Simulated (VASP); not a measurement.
# Ti7Cu5Ni4Ag4 in VASP: further runs

Runs on Ti7Cu5Ni4Ag4. Level: PBE. Tasks: single point.

Everything below comes from runs of VASP 6.6.1. Logs are shortened: lines on timing, memory, paths and dates and some standing lists are left out, and cuts for length are marked.

## (1) The cell of the first run

The cell holds a disordered packing, 20 atoms: a = 6.721 Å, b = 6.670 Å, c = 6.500 Å, α = 86.41°, β = 87.69°, γ = 88.07°.

## (2) Single point, PBE

INCAR

```
SYSTEM = Ti7Cu5Ni4Ag4
PREC     = Accurate       ! precision mode
ENCUT    = 520            ! plane-wave cutoff, eV
EDIFF    = 1E-6           ! SCF threshold, eV
ISMEAR   = -1             ! smearing method
SIGMA    = 0.2016         ! smearing width, eV
LREAL    = Auto         
LASPH    = .True.         ! aspherical terms in the spheres
NELM     = 60             ! most SCF steps
ALGO     = Normal         ! electronic algorithm
ISIF     = 2              ! what is computed and relaxed
LWAVE    = .False.        ! write WAVECAR
LCHARG   = .False.        ! write CHGCAR
GGA      = PE             ! functional
NBANDS   = 128            ! bands
ISYM     = 0
```

KPOINTS

```
Automatic mesh
0
Gamma
  1 1 1
  0.25 0.25 0.25
```

POSCAR

```
Ti7Cu5Ni4Ag4
1.0
    6.7185500000      0.1110650000      0.1315620000
    0.1110650000      6.6664200000      0.2049450000
    0.1315620000      0.2049450000      6.4951710000
Ti Cu Ni Ag
7 5 4 4
Direct
    0.6713521257      0.1938681704      0.0272054823
    0.9073106682      0.8531347750      0.9337764452
    0.2928718185      0.8799071352      0.1341660797
   -0.0037490911      0.6051053957      0.2621077894
    0.2509202536      0.6529588957      0.7503979139
    0.1582130108      0.1248838751      0.8482749498
    0.7986187891      0.1555467494      0.5797869812
    0.5202622169      0.9560152971      0.6913200141
    0.6713074981      0.4746799756      0.2976366835
    0.4452440313      0.1077809918      0.4035893173
    0.4405907836      0.3518652958      0.7479125588
    0.0373158340      0.1738352590      0.2473867104
    0.9582750151      0.3978101925      0.9426400340
    0.4528579209      0.6730236015      0.5154911679
    0.9253111411      0.6243730019      0.6154804994
    0.1366313475      0.9222541842      0.5151738304
    0.6370076884      0.6305633605      0.9105932987
    0.7742009439      0.8842992366      0.3324026216
    0.3252188871      0.4434293769      0.1568474362
    0.1503197404      0.3461552534      0.5452606014
```

Potentials or basis: VASP PAW PBE potentials, release 64 (Ti_sv, Cu, Ni, Ag).

Launch:

```
cat potpaw_PBE.64/Ti_sv/POTCAR potpaw_PBE.64/Cu/POTCAR potpaw_PBE.64/Ni/POTCAR potpaw_PBE.64/Ag/POTCAR > POTCAR
mpirun -np 1 vasp_std > vasp.out
```

OUTCAR:

```text
SYSTEM = Ti7Cu5Ni4Ag4
   PREC = Accurate
   ENCUT = 520
   EDIFF = 1E-6
   ISMEAR = -1
   LREAL = Auto
   LASPH = .True.
   NELM = 60
   ISIF = 2
   GGA = PE
   ISYM = 0

 ion  position               nearest neighbor table
   1  0.671  0.194  0.027-  13 2.42  11 2.59   9 2.65   2 2.81  18 2.86  19 2.94  17 2.97
   2  0.907  0.853  0.934-  17 2.40   6 2.54  15 2.64   4 2.69  18 2.72   1 2.81   5 2.88
   3  0.293  0.880  0.134-   6 2.57  10 2.65  16 2.68  12 2.68   4 2.82  19 2.91  14 2.98  17 3.16

   4  0.996  0.605  0.262-  15 2.34   9 2.38  18 2.40  19 2.52  13 2.59  20 2.66   2 2.69   3 2.82
                            16 2.96
   5  0.251  0.653  0.750-  14 2.00  11 2.34  15 2.41  16 2.41  20 2.63   8 2.76  17 2.83  13 2.84
                             2 2.88  19 2.96
   6  0.158  0.125  0.848-  13 2.32  20 2.39  11 2.51   2 2.54   3 2.57  16 2.63  12 2.72   8 2.83

   7  0.799  0.156  0.580-   8 2.39  18 2.51  12 2.64  10 2.71  20 2.72  16 2.74   9 2.85
   8  0.520  0.956  0.691-  10 2.14  14 2.33   7 2.39  17 2.64  11 2.72   5 2.76   6 2.83  16 2.88
                            18 2.89
   9  0.671  0.475  0.298-   4 2.38  14 2.42  19 2.55   1 2.65  17 2.68   7 2.85  18 2.87
  10  0.445  0.108  0.404-   8 2.14  16 2.51   3 2.65  18 2.67  20 2.67   7 2.71  19 2.79
  11  0.441  0.352  0.748-   5 2.34  20 2.40   6 2.51  14 2.54   1 2.59  17 2.62   8 2.72  19 2.84

  12  0.037  0.174  0.247-  16 2.44  13 2.47  20 2.47   7 2.64  18 2.68   3 2.68  19 2.71   6 2.72

  13  0.958  0.398  0.943-   6 2.32   1 2.42  12 2.47  15 2.54   4 2.59  17 2.62   5 2.84  20 2.88
                            19 2.91
  14  0.453  0.673  0.515-   5 2.00   8 2.33   9 2.42  11 2.54  16 2.65  18 2.80  17 2.89   3 2.98
                            20 3.02  19 3.04
  15  0.925  0.624  0.615-   4 2.34   5 2.41  20 2.41  16 2.52  13 2.54   2 2.64  18 2.66  17 2.67

  16  0.137  0.922  0.515-   5 2.41  12 2.44  10 2.51  15 2.52   6 2.63  14 2.65   3 2.68   7 2.74
                            18 2.78  20 2.85   8 2.88   4 2.96
  17  0.637  0.631  0.911-   2 2.40  11 2.62  13 2.62   8 2.64  15 2.67   9 2.68   5 2.83  19 2.86
                            14 2.89   1 2.97   3 3.16  18 3.48
  18  0.774  0.884  0.332-   4 2.40   7 2.51  15 2.66  10 2.67  12 2.68   2 2.72  16 2.78  14 2.80
                             1 2.86   9 2.87   8 2.89  17 3.48
  19  0.325  0.443  0.157-   4 2.52   9 2.55  12 2.71  10 2.79  20 2.79  11 2.84  17 2.86   3 2.91
                            13 2.91   1 2.94   5 2.96  14 3.04
  20  0.150  0.346  0.545-   6 2.39  11 2.40  15 2.41  12 2.47   5 2.63   4 2.66  10 2.67   7 2.72
                            19 2.79  16 2.85  13 2.88  14 3.02

IMPORTANT INFORMATION: All symmetrisations will be switched off!
NOSYMM: (Re-)initialisation of all symmetry stuff for point group C_1.

----------------------------------------------------------------------------------------

                                     Primitive cell

  volume of cell :     290.4384

  direct lattice vectors                    reciprocal lattice vectors
     6.718550000  0.111065000  0.131562000     0.148938762 -0.002390948 -0.002941365
     0.111065000  6.666420000  0.204945000    -0.002390948  0.150189586 -0.004690569
     0.131562000  0.204945000  6.495171000    -0.002941365 -0.004690569  0.154168117

  length of vectors
     6.720755768  6.670494247  6.499735174     0.148986990  0.150281835  0.154267499

  position of ions in fractional coordinates (direct lattice)
     0.671352126  0.193868170  0.027205482
     0.907310668  0.853134775  0.933776445
     0.292871818  0.879907135  0.134166080
     0.996250909  0.605105396  0.262107789
     0.250920254  0.652958896  0.750397914
     0.158213011  0.124883875  0.848274950
[... 12 lines left out ...]
     0.325218887  0.443429377  0.156847436
     0.150319740  0.346155253  0.545260601

  ion indices of the primitive-cell ions
   primitive index   ion index
                 1           1
                 2           2
                 3           3
                 4           4
                 5           5
                 6           6
[... 12 lines left out ...]
                19          19
                20          20

----------------------------------------------------------------------------------------

 KPOINTS: Automatic mesh

Automatic generation of k-mesh.
 Grid dimensions read from file:
 generate k-points for:    1    1    1

 Generating k-lattice:

  Cartesian coordinates                     Fractional coordinates (reciprocal lattice)
     0.148938762 -0.002390948 -0.002941365     1.000000000  0.000000000  0.000000000
    -0.002390948  0.150189586 -0.004690569    -0.000000000  1.000000000 -0.000000000
    -0.002941365 -0.004690569  0.154168117     0.000000000  0.000000000  1.000000000

  Length of vectors
     0.148986990  0.150281835  0.154267499

  Shift w.r.t. Gamma in fractional coordinates (k-lattice)
     0.250000000  0.250000000  0.250000000

 Subroutine IBZKPT returns following result:
 ===========================================

 Found      1 irreducible k-points:

 Following reciprocal coordinates:
            Coordinates               Weight
  0.250000  0.250000  0.250000      2.000000
   k-points           NKPTS =      1   k-points in BZ     NKDIM =      1   number of bands    NBANDS=    128
   number of dos      NEDOS =    301   number of ions     NIONS =     20
   total plane-waves  NPLWV = 120000
   dimension x,y,z NGX =    50 NGY =   50 NGZ =   48
   dimension x,y,z NGXF=   100 NGYF=  100 NGZF=   96
   ions per type =               7   5   4   4
   NGX,Y,Z   is equivalent  to a cutoff of  12.37, 12.46, 12.28 a.u.
   NGXF,Y,Z  is equivalent  to a cutoff of  24.74, 24.92, 24.55 a.u.
 SYSTEM =  Ti7Cu5Ni4Ag4
   PREC   = accura    normal or accurate (medium, high low for compatibility)
   ISTART =      0    job   : 0-new  1-cont  2-samecut
   ICHARG =      2    charge: 1-file 2-atom 10-const
   ISPIN  =      1    spin polarized calculation?
   LNONCOLLINEAR =      F non collinear calculations
   LSORBIT =      F    spin-orbit coupling
   LASPH  =      T    aspherical Exc in radial PAW
   ENCUT  =  520.0 eV  38.22 Ry    6.18 a.u.  12.50 12.40 12.09*2*pi/ulx,y,z
   NELM   =     60;   NELMIN=  2; NELMDL= -5     # of ELM steps
   EDIFF  = 0.1E-05   stopping-criterion for ELM
   LREAL  =      T    real-space projection
   EDIFFG = 0.1E-04   stopping-criterion for IOM
   NSW    =      0    number of steps for IOM
   IBRION =     -1    ionic relax: 0-MD 1-quasi-New 2-CG
   NFREE  =      0    steps in history (QN), initial steepest desc. (CG)
   ISIF   =      2    stress and relaxation
   ISYM   =      0    0-nonsym 1-usesym 2-fastsym
   POTIM  = 0.5000    time-step for ionic-motion
   TEBEG  =    0.0;   TEEND  =   0.0 temperature during run
   PSTRESS=    0.0 pullay stress
   NELECT =     223.0000    total number of electrons
   NUPDOWN=      -1.0000    fix difference up-down
   EMIN   =  10.00;   EMAX   =-10.00  energy-range for DOS
   EFERMI =   0.00;   METHOD = LEGACY
   ISMEAR =    -1;   SIGMA  =   0.20  broadening in eV -4-tet -1-fermi 0-gaus
   EFERMI_NEDOS =   21; number of points for ismear=-14 and -15
   IALGO  =     38    algorithm
   IMIX   =      4    mixing-type and parameters
     AMIX     =   0.40;   BMIX     =  1.00
     AMIX_MAG =   1.60;   BMIX_MAG =  1.00
  volume/ion in A,a.u.               =      14.52        98.00
  Fermi-wavevector in a.u.,A,eV,Ry     =   1.499081  2.832852 30.575610  2.247244
  Thomas-Fermi vector in A             =   2.610757
   LORBIT       =      0    0 simple, 1 ext, 2 COOP (PROOUT), +10 PAW based schemes
   GGA     = PE    functional components
   LHFCALC =     F    Hartree Fock is set to
   AEXX    =    0.0000 exact exchange contribution
   IVDW    =     0    specifies the selected vdW correction
   LEPSILON=     F    determine dielectric tensor
   LRPA    =     F    only Hartree local field effects (RPA)
 non-spin polarized calculation
  energy-cutoff  :      520.00
  volume of cell :      290.44
 maximum number of plane-waves:      7823
 NGX is ok and might be reduce to    50

 number of electron     223.0000026 magnetization

 Free energy of the ion-electron system (eV)
  ---------------------------------------------------
  ext. energy  EPLUGINS =         0.00000000
  ---------------------------------------------------
  free energy    TOTEN  =      -102.19518087 eV

  energy without entropy =      -99.69406033  energy(sigma->0) =     -100.94462060

 E-fermi :   8.6381     XC(G=0): -12.1617

 val. band max:        8.5678798460   @ k =   0.2500   0.2500   0.2500
 cond. band min:       8.6775570368   @ k =   0.2500   0.2500   0.2500
 fundamental gap:      0.1096771908
 Fermi energy:         8.6381456158

 k-point     1 :       0.2500    0.2500    0.2500
  band No.  band energies     occupation
      1     -48.6501      2.00000
      2     -48.5162      2.00000
      3     -48.3069      2.00000
      4     -48.2697      2.00000
      5     -48.2296      2.00000
      6     -48.1109      2.00000
[... 115 lines left out ...]
    122       9.6615      0.01241
    123       9.8398      0.00514
 [bands above 123 left out]

------------------------ aborting loop because EDIFF is reached ----------------------------------------

  FORCE on cell =-STRESS in cart. coord.  units (eV):
  Direction    XX          YY          ZZ          XY          YZ          ZX
  --------------------------------------------------------------------------------------
  -------------------------------------------------------------------------------------
  Total       19.2204436     21.6903804     18.6017690     -0.9765470     -2.1672779     -0.3012636
  in kB      106.0278510    119.6530355    102.6149881     -5.3870339    -11.9555939     -1.6618938
  external PRESSURE =     109.4319582 kB  Pullay stress =       0.0000000 kB

 VOLUME and BASIS-vectors are now :
 -----------------------------------------------------------------------------
  energy-cutoff  :      520.00
  volume of cell :      290.44
      direct lattice vectors                 reciprocal lattice vectors
     6.718550000  0.111065000  0.131562000     0.148938762 -0.002390948 -0.002941365
     0.111065000  6.666420000  0.204945000    -0.002390948  0.150189586 -0.004690569
     0.131562000  0.204945000  6.495171000    -0.002941365 -0.004690569  0.154168117

 POSITION                                       TOTAL-FORCE (eV/Angst)
 -----------------------------------------------------------------------------------
      4.53562      1.37255      0.30476         0.043990     -0.647130     -0.012474
      6.31342      5.97950      6.35925         1.544656      0.944200     -0.865580
      2.08305      5.92585      1.09030         0.863793     -0.170252      0.564609
      6.79505      4.19825      1.95752         1.183431     -0.745111     -0.667713
      1.85706      4.53456      5.04080        -2.614105      1.536957      3.240733
      1.18843      1.02395      5.55610         0.732369     -1.219675      1.353148
[... 12 lines left out ...]
      2.25488      3.02435      1.15242         0.708807     -0.873402     -0.923822
      1.12011      2.43606      3.63228         0.278676      0.001514     -2.042247
 -----------------------------------------------------------------------------------
    total drift:                               -0.009272      0.003168     -0.021414

  FREE ENERGIE OF THE ION-ELECTRON SYSTEM (eV)
  ---------------------------------------------------
  free  energy   TOTEN  =      -102.1951808707 eV

  energy  without entropy=      -99.6940603346  energy(sigma->0) =     -100.94462060
```

It took 2.8 min on 1 thread of Intel Xeon Platinum 8488C (Sapphire Rapids), shared host; peak memory 0.36 GiB.

What came out:

| Property | Result |
| --- | --- |
| Free energy | -102.1952 eV |
| Pressure | 10.9 GPa |
| Largest force | 4.438 eV/Å |
| Band gap on the k mesh | zero (an odd number of electrons rules out a gap without spin polarisation) |

Forces in eV/Å, atoms in the order of the input:
```
Ti   0.044 -0.647 -0.012
Ti   1.545  0.944 -0.866
Ti   0.864 -0.170  0.565
Ti   1.183 -0.745 -0.668
Ti  -2.614  1.537  3.241
Ti   0.732 -1.220  1.353
Ti   0.785  1.816  1.053
Cu  -0.046 -0.589  3.105
Cu  -0.149 -0.710  0.646
Cu  -0.674  1.555 -1.957
Cu   2.603 -1.317 -0.054
Cu  -0.402 -0.340 -1.400
Ni  -0.239  1.039 -0.180
Ni   1.365 -0.115 -2.913
Ni  -1.852  0.623  0.940
Ni  -0.507 -0.111  0.042
Ag  -1.613 -1.003  0.210
Ag  -2.013  0.324 -0.139
Ag   0.709 -0.873 -0.924
Ag   0.279  0.002 -2.042
```

Levels at points of the mesh, in eV from the Fermi level:
```
           k point  band 107  band 108  band 109  band 110  band 111  band 112  band 113  band 114  band 115  band 116
(0.25, 0.25, 0.25)     -0.57     -0.47     -0.34     -0.18     -0.07      0.04      0.15      0.19      0.29      0.33
```

Caveat: the k points lie up to 0.97 Å⁻¹ apart, too coarse for converged energies and pressures of a metal; the atoms stand as in a frame of molecular dynamics.

## (3) Single point, PBE

INCAR

```
PREC = Accurate
ENCUT = 520
EDIFF = 1E-7
ISMEAR = -1
SIGMA = 0.1448
LREAL = Auto
LASPH = True
NELM = 100
ALGO = Normal
ISIF = 2
LWAVE = False
LCHARG = False
GGA = PE
ISYM = 0
NBANDS = 128
```

KPOINTS is that of step 2.

POSCAR

```
Ti7Cu5Ni4Ag4
1.0
    6.7185500000      0.1110650000      0.1315620000
    0.1110650000      6.6664200000      0.2049450000
    0.1315620000      0.2049450000      6.4951710000
Ti Cu Ni Ag
7 5 4 4
Direct
    0.7122866642      0.1730050270      0.0354861522
    0.9421375194      0.8602687054      0.9035984940
    0.4074251855      0.8438581137      0.1541814414
    0.9936889873      0.5618054902      0.2715976320
    0.2270357805      0.6510604221      0.8082024539
    0.1773064009      0.1291442112      0.8891600783
    0.7851707984      0.2300198778      0.6162233351
    0.5037561709      0.9305121906      0.7179401450
    0.6706434297      0.5148903868      0.2759785075
    0.4525396320      0.1276773136      0.3726028389
    0.5100454539      0.3168793499      0.7823072805
   -0.0046964798      0.2060605233      0.2330948337
    0.9474467952      0.4051978650      0.9031333784
    0.4463403807      0.6929434961      0.5056860338
    0.8568940027      0.6082772299      0.5848914423
    0.1202926727      0.9026402719      0.4595698011
    0.6293921621      0.6378676847      0.9419096304
    0.7541672702      0.9081311887      0.3010587865
    0.3251119240      0.3964372852      0.1339822748
    0.1413389381      0.3320584004      0.5456606851
```

Potentials or basis: VASP PAW PBE potentials, release 64 (Ti_sv, Cu, Ni, Ag).

Launch:

```
cat potpaw_PBE.64/Ti_sv/POTCAR potpaw_PBE.64/Cu/POTCAR potpaw_PBE.64/Ni/POTCAR potpaw_PBE.64/Ag/POTCAR > POTCAR
mpirun -np 1 vasp_std > vasp.out
```

It took 2.9 min on 1 thread of Intel Xeon Platinum 8488C (Sapphire Rapids), shared host; peak memory 0.35 GiB.

The run converged. Its results:

```
Free energy            : -101.0078 eV
Pressure               : 11.3 GPa
Largest force          : 3.927 eV/Å
Band gap on the k mesh : zero (an odd number of electrons rules out a gap without spin polarisation)
```

Forces in eV/Å, atoms in the order of the input:
```
Ti  -1.326  0.235 -0.579
Ti  -0.426 -0.109 -0.147
Ti  -2.756  0.494  0.951
Ti   2.087  3.135 -1.110
Ti  -0.524  0.377 -1.287
Ti   1.202 -0.855 -0.020
Ti   1.115 -1.378 -2.049
Cu   0.413  1.728  0.691
Cu  -1.669 -1.752  2.015
Cu  -0.361  0.172  1.257
Cu  -3.039  1.323 -0.565
Cu   0.741 -1.422  0.205
Ni   0.346  0.903 -0.029
Ni  -0.169 -1.205 -0.730
Ni  -0.482  0.520  1.123
Ni   0.202 -0.132  0.615
Ag   0.272 -0.961 -2.837
Ag   0.987 -1.583  2.083
Ag   0.643  0.290  0.002
Ag   2.744  0.220  0.410
```

Stress tensor (GPa, compression positive):
```
12.76 -1.29 -0.75
-1.29  8.70 -0.90
-0.75 -0.90 12.32
```

Levels at points of the mesh, in eV from the Fermi level:
```csv
k point,band 109,band 110,band 111,band 112,band 113,band 114
"(0.25, 0.25, 0.25)",-0.38,-0.22,-0.12,0.02,0.13,0.24
```

Caveat: the k points lie up to 0.97 Å⁻¹ apart, too coarse for converged energies and pressures of a metal; the atoms stand as in a frame of molecular dynamics. Spin polarisation is off, so any magnetic state and its effect on volume and gap are missing.

(Part 1 of 2 ends here.)

The gap in the log of VASP goes by the Fermi energy; the results here count the filled bands.